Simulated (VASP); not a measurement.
# CsAs (P-6m2) in VASP: relaxation of cell and atoms with PBE

Aim: the relaxation of cell and atoms of CsAs with PBE.

Everything below comes from runs of VASP 6.6.1. Logs are shortened: lines on timing, memory, paths and dates and some standing lists are left out, and cuts for length are marked.

**1. The cell of the first run**

The structure is hexagonal, space group P-6m2 (No. 187). The conventional cell has a = 3.740 Å, b = 3.740 Å, c = 5.962 Å, α = 90.00°, β = 90.00°, γ = 120.00°. Within 4.8 Å of Cs (site symmetry -6m2) lie 6 As at 3.68 Å and 6 Cs at 3.74 Å. As (site symmetry -6m2) has 6 Cs at 3.68 Å and 6 As at 3.74 Å within 4.8 Å.

**2. Relaxation of cell and atoms, PBE**

INCAR

```
SYSTEM = CsAs
  PREC = Accurate
  ENCUT = 600
  EDIFF = 1E-7
  ISMEAR = 0
  SIGMA = 0.1
  LREAL = .False.
  LASPH = .True.
  NELM = 60
  ALGO = Normal
  ISIF = 3
  LWAVE = .False.
  LCHARG = .False.
  GGA = PE
  IBRION = 2
  NSW = 100
  EDIFFG = -0.01
```

KPOINTS

```
Automatic mesh
0
Gamma
  18 18 10
  0 0 0
```

POSCAR

```
CsAs
1.0
    3.7401469313      0.0000000000      0.0000000000
   -1.8700734657      3.2390622564      0.0000000000
    0.0000000000      0.0000000000      5.9623408643
Cs As
1 1
Direct
    0.0000000000      0.0000000000      0.0000000000
    0.6666666667      0.3333333333      0.5000000000
```

Potentials or basis: VASP PAW PBE potentials, release 64 (Cs_sv, As).

The run is started by

```console
$ cat potpaw_PBE.64/Cs_sv/POTCAR potpaw_PBE.64/As/POTCAR > POTCAR
$ mpirun -np 1 vasp_std > vasp.out
```

OUTCAR:

```text
SYSTEM = CsAs
   PREC = Accurate
   ENCUT = 600
   EDIFF = 1E-7
   ISMEAR = 0
   LREAL = .False.
   LASPH = .True.
   NELM = 60
   ISIF = 3
   GGA = PE
   IBRION = 2
   NSW = 100
   EDIFFG = -0.01

 ion  position               nearest neighbor table
   1  0.000  0.000  0.000-
   2  0.667  0.333  0.500-

  LATTYP: Found a hexagonal cell.
 ALAT       =     3.7401469313
 C/A-ratio  =     1.5941461589

  Lattice vectors:

 A1 = (   3.7401469313,   0.0000000000,   0.0000000000)
 A2 = (  -1.8700734657,   3.2390622564,   0.0000000000)
 A3 = (   0.0000000000,   0.0000000000,   5.9623408643)

Analysis of symmetry for initial positions (statically):
=====================================================================
 Subroutine PRICEL returns:
 Original cell was already a primitive cell.

 Routine SETGRP: Setting up the symmetry group for a
 hexagonal supercell.

 Subroutine GETGRP returns: Found 12 space group operations
 (whereof 12 operations were pure point group operations)
 out of a pool of 24 trial point group operations.

The static configuration has the point symmetry D_3h.

Analysis of symmetry for dynamics (positions and initial velocities):
=====================================================================
 Subroutine PRICEL returns:
 Original cell was already a primitive cell.

 Routine SETGRP: Setting up the symmetry group for a
 hexagonal supercell.

 Subroutine GETGRP returns: Found 12 space group operations
 (whereof 12 operations were pure point group operations)
 out of a pool of 24 trial point group operations.

The dynamic configuration has the point symmetry D_3h.

 Subroutine INISYM returns: Found 12 space group operations
 (whereof 12 operations are pure point group operations),
 and found     1 'primitive' translations

----------------------------------------------------------------------------------------

                                     Primitive cell

  volume of cell :      72.2312

  direct lattice vectors                    reciprocal lattice vectors
     3.740146931  0.000000000  0.000000000     0.267369175  0.154365665  0.000000000
    -1.870073466  3.239062256  0.000000000     0.000000000  0.308731331  0.000000000
     0.000000000  0.000000000  5.962340864     0.000000000  0.000000000  0.167719361

  length of vectors
     3.740146931  3.740146931  5.962340864     0.308731331  0.308731331  0.167719361

  position of ions in fractional coordinates (direct lattice)
     0.000000000  0.000000000  0.000000000
     0.666666667  0.333333333  0.500000000

  ion indices of the primitive-cell ions
   primitive index   ion index
                 1           1
                 2           2

----------------------------------------------------------------------------------------

 KPOINTS: Automatic mesh

Automatic generation of k-mesh.
 Grid dimensions read from file:
 generate k-points for:   18   18   10

 Generating k-lattice:

  Cartesian coordinates                     Fractional coordinates (reciprocal lattice)
     0.014853843  0.008575870  0.000000000     0.055555556  0.000000000  0.000000000
     0.000000000  0.017151741  0.000000000     0.000000000  0.055555556  0.000000000
     0.000000000  0.000000000  0.016771936     0.000000000  0.000000000  0.100000000

  Length of vectors
     0.017151741  0.017151741  0.016771936

  Shift w.r.t. Gamma in fractional coordinates (k-lattice)
     0.000000000  0.000000000  0.000000000

 Subroutine IBZKPT returns following result:
 ===========================================

 Found    222 irreducible k-points:

 Following reciprocal coordinates:
            Coordinates               Weight
  0.000000  0.000000  0.000000      1.000000
  0.055556  0.000000  0.000000      6.000000
  0.111111  0.000000  0.000000      6.000000
  0.166667  0.000000  0.000000      6.000000
  0.222222 -0.000000  0.000000      6.000000
  0.277778  0.000000  0.000000      6.000000
[... 16 lines left out ...]
  0.333333  0.111111  0.000000     12.000000
  0.388889  0.111111  0.000000     12.000000
 [... further k-points ...]
   k-points           NKPTS =    222   k-points in BZ     NKDIM =    222   number of bands    NBANDS=     11
   number of dos      NEDOS =    301   number of ions     NIONS =      2
   total plane-waves  NPLWV =  43200
   dimension x,y,z NGX =    30 NGY =   30 NGZ =   48
   dimension x,y,z NGXF=    60 NGYF=   60 NGZF=   96
   ions per type =               1   1
   NGX,Y,Z   is equivalent  to a cutoff of  13.33, 13.33, 13.38 a.u.
   NGXF,Y,Z  is equivalent  to a cutoff of  26.67, 26.67, 26.77 a.u.
 SYSTEM =  CsAs
   PREC   = accura    normal or accurate (medium, high low for compatibility)
   ISTART =      0    job   : 0-new  1-cont  2-samecut
   ICHARG =      2    charge: 1-file 2-atom 10-const
   ISPIN  =      1    spin polarized calculation?
   LNONCOLLINEAR =      F non collinear calculations
   LSORBIT =      F    spin-orbit coupling
   LASPH  =      T    aspherical Exc in radial PAW
   ENCUT  =  600.0 eV  44.10 Ry    6.64 a.u.   7.47  7.47 11.91*2*pi/ulx,y,z
   NELM   =     60;   NELMIN=  2; NELMDL= -5     # of ELM steps
   EDIFF  = 0.1E-06   stopping-criterion for ELM
   LREAL  =      F    real-space projection
   EDIFFG = -.1E-01   stopping-criterion for IOM
   NSW    =    100    number of steps for IOM
   IBRION =      2    ionic relax: 0-MD 1-quasi-New 2-CG
   NFREE  =      1    steps in history (QN), initial steepest desc. (CG)
   ISIF   =      3    stress and relaxation
   ISYM   =      2    0-nonsym 1-usesym 2-fastsym
   POTIM  = 0.5000    time-step for ionic-motion
   TEBEG  =    0.0;   TEEND  =   0.0 temperature during run
   PSTRESS=    0.0 pullay stress
   NELECT =      14.0000    total number of electrons
   NUPDOWN=      -1.0000    fix difference up-down
   EMIN   =  10.00;   EMAX   =-10.00  energy-range for DOS
   EFERMI =   0.00;   METHOD = LEGACY
   ISMEAR =     0;   SIGMA  =   0.10  broadening in eV -4-tet -1-fermi 0-gaus
   EFERMI_NEDOS =   21; number of points for ismear=-14 and -15
   IALGO  =     38    algorithm
   IMIX   =      4    mixing-type and parameters
     AMIX     =   0.40;   BMIX     =  1.00
     AMIX_MAG =   1.60;   BMIX_MAG =  1.00
  volume/ion in A,a.u.               =      36.12       243.72
  Fermi-wavevector in a.u.,A,eV,Ry     =   0.947420  1.790364 12.212655  0.897605
  Thomas-Fermi vector in A             =   2.075512
   LORBIT       =      0    0 simple, 1 ext, 2 COOP (PROOUT), +10 PAW based schemes
   GGA     = PE    functional components
   LHFCALC =     F    Hartree Fock is set to
   AEXX    =    0.0000 exact exchange contribution
   IVDW    =     0    specifies the selected vdW correction
   LEPSILON=     F    determine dielectric tensor
   LRPA    =     F    only Hartree local field effects (RPA)
 conjugate gradient relaxation of ions
 non-spin polarized calculation
 Gauss-broadening in eV      SIGMA  =   0.10
  energy-cutoff  :      600.00
  volume of cell :       72.23
 maximum number of plane-waves:      2439
 NGX is ok and might be reduce to    30

--------------------------------------- Ionic step        1  -------------------------------------------

 number of electron      14.0000000 magnetization

 Free energy of the ion-electron system (eV)
  ---------------------------------------------------
  ext. energy  EPLUGINS =         0.00000000
  ---------------------------------------------------
  free energy    TOTEN  =        -4.93539407 eV

  energy without entropy =       -4.92916114  energy(sigma->0) =       -4.93227761

------------------------ aborting loop because EDIFF is reached ----------------------------------------

  FORCE on cell =-STRESS in cart. coord.  units (eV):
  Direction    XX          YY          ZZ          XY          YZ          ZX
  --------------------------------------------------------------------------------------
  -------------------------------------------------------------------------------------
  Total       -0.1849780     -0.1849780      0.0773446      0.0000000      0.0000000      0.0000000
  in kB       -4.1030413     -4.1030413      1.7155988      0.0000000      0.0000000      0.0000000
  external PRESSURE =      -2.1634946 kB  Pullay stress =       0.0000000 kB

 VOLUME and BASIS-vectors are now :
 -----------------------------------------------------------------------------
  energy-cutoff  :      600.00
  volume of cell :       72.23
      direct lattice vectors                 reciprocal lattice vectors
     3.740146931  0.000000000  0.000000000     0.267369175  0.154365665  0.000000000
    -1.870073466  3.239062256  0.000000000     0.000000000  0.308731331  0.000000000
     0.000000000  0.000000000  5.962340864     0.000000000  0.000000000  0.167719361
[... 73 lines left out ...]
 POSITION                                       TOTAL-FORCE (eV/Angst)
 -----------------------------------------------------------------------------------
      0.00000      0.00000      5.99759        -0.000000      0.000000      0.000000
      1.84363      1.06442      2.99880         0.000000     -0.000000      0.000000
 -----------------------------------------------------------------------------------
    total drift:                               -0.000000      0.000000      0.000000

  FREE ENERGIE OF THE ION-ELECTRON SYSTEM (eV)
  ---------------------------------------------------
  free  energy   TOTEN  =        -4.9381597491 eV

  energy  without entropy=       -4.9322952905  energy(sigma->0) =       -4.93522752

--------------------------------------- Ionic step        4  -------------------------------------------

 number of electron      13.9999998 magnetization

 Free energy of the ion-electron system (eV)
  ---------------------------------------------------
  ext. energy  EPLUGINS =         0.00000000
  ---------------------------------------------------
  free energy    TOTEN  =        -4.93816870 eV

  energy without entropy =       -4.93228748  energy(sigma->0) =       -4.93522809

 E-fermi :   2.6033     XC(G=0):  -8.7659

 val. band max:        2.5890250720   @ k =   0.3333   0.2222   0.5000
 cond. band min:       2.6037891752   @ k =   0.3889   0.1667   0.0000
 fundamental gap:      0.0147641032
 Fermi energy:         2.6033272312

 k-point     1 :       0.0000    0.0000    0.0000
  band No.  band energies     occupation
      1     -20.1304      2.00000
      2      -7.5441      2.00000
      3      -6.9424      2.00000
      4      -5.6499      2.00000
      5      -5.6499      2.00000
      6       2.1652      2.00000
      7       4.0829      0.00000
      8       4.7702      0.00000
      9       4.7702      0.00000
     10       7.6180      0.00000
     11       7.6745      0.00000

 k-point     2 :       0.0556    0.0000    0.0000
  band No.  band energies     occupation
      1     -20.1181      2.00000
      2      -7.5229      2.00000
      3      -6.9249      2.00000
      4      -5.7391      2.00000
      5      -5.6699      2.00000
      6       2.1575      2.00000
      7       4.2175      0.00000
      8       4.5099      0.00000
      9       4.7384      0.00000
     10       7.4855      0.00000
     11       7.7626      0.00000
[... 295 lines left out ...]
 k-point    24 :       0.3889    0.1111    0.0000
  band No.  band energies     occupation
      1     -19.6916      2.00000
      2      -8.1621      2.00000
      3      -6.5453      2.00000
      4      -6.2878      2.00000
      5      -6.1492      2.00000
      6       0.3341      2.00000
      7       1.7098      2.00000
      8       3.1760      0.00000
      9       4.7701      0.00000
     10       6.4739      0.00000
     11       9.0344      0.00000

 [... further k-points ...]

------------------------ aborting loop because EDIFF is reached ----------------------------------------

  FORCE on cell =-STRESS in cart. coord.  units (eV):
  Direction    XX          YY          ZZ          XY          YZ          ZX
  --------------------------------------------------------------------------------------
  -------------------------------------------------------------------------------------
  Total       -0.0035233     -0.0035233     -0.0147045      0.0000000      0.0000000     -0.0000000
  in kB       -0.0798383     -0.0798383     -0.3332062      0.0000000      0.0000000     -0.0000000
  external PRESSURE =      -0.1642943 kB  Pullay stress =       0.0000000 kB

 VOLUME and BASIS-vectors are now :
 -----------------------------------------------------------------------------
  energy-cutoff  :      600.00
  volume of cell :       70.70
      direct lattice vectors                 reciprocal lattice vectors
     3.690107600  0.000000000  0.000000000     0.270994808  0.156458925 -0.000000000
    -1.845053800  3.195726925 -0.000000000    -0.000000000  0.312917850  0.000000000
     0.000000000  0.000000000  5.995694983    -0.000000000  0.000000000  0.166786336

 POSITION                                       TOTAL-FORCE (eV/Angst)
 -----------------------------------------------------------------------------------
      0.00000      0.00000     -0.00000        -0.000000      0.000000      0.000000
      1.84505      1.06524      2.99785         0.000000     -0.000000     -0.000000
 -----------------------------------------------------------------------------------
    total drift:                               -0.000000      0.000000      0.000000

  FREE ENERGIE OF THE ION-ELECTRON SYSTEM (eV)
  ---------------------------------------------------
  free  energy   TOTEN  =        -4.9381687014 eV

  energy  without entropy=       -4.9322874806  energy(sigma->0) =       -4.93522809

 reached required accuracy - stopping structural energy minimisation
```

Run time: 3.4 min. Hardware: 1 thread of Intel Xeon 6975P-C (Granite Rapids), shared host; peak memory 0.41 GiB.

What came out:

```
Free energy                           : -4.9382 eV
Relaxed volume                        : 35.35 Å³/atom
Relaxed cell                          : a = 3.690 Å, b = 3.690 Å, c = 5.996 Å, α = 90.00°, β = 90.00°, γ = 120.00°
Space group after relaxing (to 0.1 Å) : P-6m2 (No. 187)
Energy gained by relaxing             : 1.4 meV/atom
Ionic steps                           : 4
Pressure after relaxing               : 0.0 GPa
Band gap on the k mesh                : zero (bands 7 and 8 overlap by 2.96 eV)
```

The path:
| step | energy change (eV) | largest force (eV/Å) | pressure (GPa) | volume (Å³) |
| --- | --- | --- | --- | --- |
| 1 | 0.0000 | 0.0000 | -0.22 | 72.23 |
| 2 | -0.0015 | 0.0000 | -0.15 | 71.72 |
| 3 | -0.0028 | 0.0000 | 0.00 | 70.62 |
| 4 | -0.0028 | 0.0000 | -0.02 | 70.70 |

Final structure:
```xyz
2
Lattice="3.6901 0.0000 0.0000 -1.8451 3.1957 0.0000 0.0000 0.0000 5.9957" Properties=species:S:1:pos:R:3 pbc="T T T"
Cs    0.0000    0.0000    0.0000
As    1.8451    1.0652    2.9978
```

Caveat: spin-orbit coupling is left out, which moves the levels of the heavy elements.
